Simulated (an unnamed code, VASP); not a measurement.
# KBr: VASP beside the unnamed code

```
K Br
1.0
     3.73426    0.00000    0.00000
     0.00000    3.73426    0.00000
     0.00000    0.00000    7.46852
K Br
2 2
Cartesian
  0.0000 0.0000 0.0000
  0.0000 0.0000 3.7343
  1.4327 1.8671 1.8671
  2.3016 1.8671 5.6014
```

Change from the starting cell: mode 4 frozen in at -0.446 Å, equal normal strain along x, y and z -0.0250.

Alike in both runs: task single point; functional LDA; k mesh 6 × 6 × 4; occupations gaussian, width 0.05 eV; no spin polarisation.

```csv
,VASP,unnamed code
version,VASP 6.6.1,unnamed code
potentials or method,"VASP PAW LDA potentials, release 64 (K_sv, Br)","scalar-relativistic, plane waves, PAW"
plane-wave cutoff (eV),520,420
valence electrons in the cell,32,32
```

```csv
,VASP,unnamed code,unnamed code less VASP
gap on the k mesh at the Fermi level (eV),4.32,4.31,-0.010
least direct gap on the mesh (eV),4.54,4.53,-0.011
pressure (GPa),4.4,4.2,-0.19
"traceless stress, the component that is largest in VASP (GPa)",-1.01,-0.97,+0.044
rms of the force components (eV/Å),0.293,0.285,-0.0083
```

LDA's correlation is that of Perdew and Zunger in VASP and of Perdew and Wang (1992) in the unnamed code. Atom by atom the forces differ by 0.008 eV/Å (rms over components).

How long it took:

- unnamed code: 5.1 s of wall time on 1 thread of an Arm Neoverse V1, started by `dft run input.yaml --threads 1 --pin off --max-ram 2048MiB --backend cpu --events-out ev --progress --plain --runs-dir out`.

Each run was timed once on a shared host, so it is rough. A time includes anything else that the run computed. The unnamed code was a development build. These times show the scale of the cost.
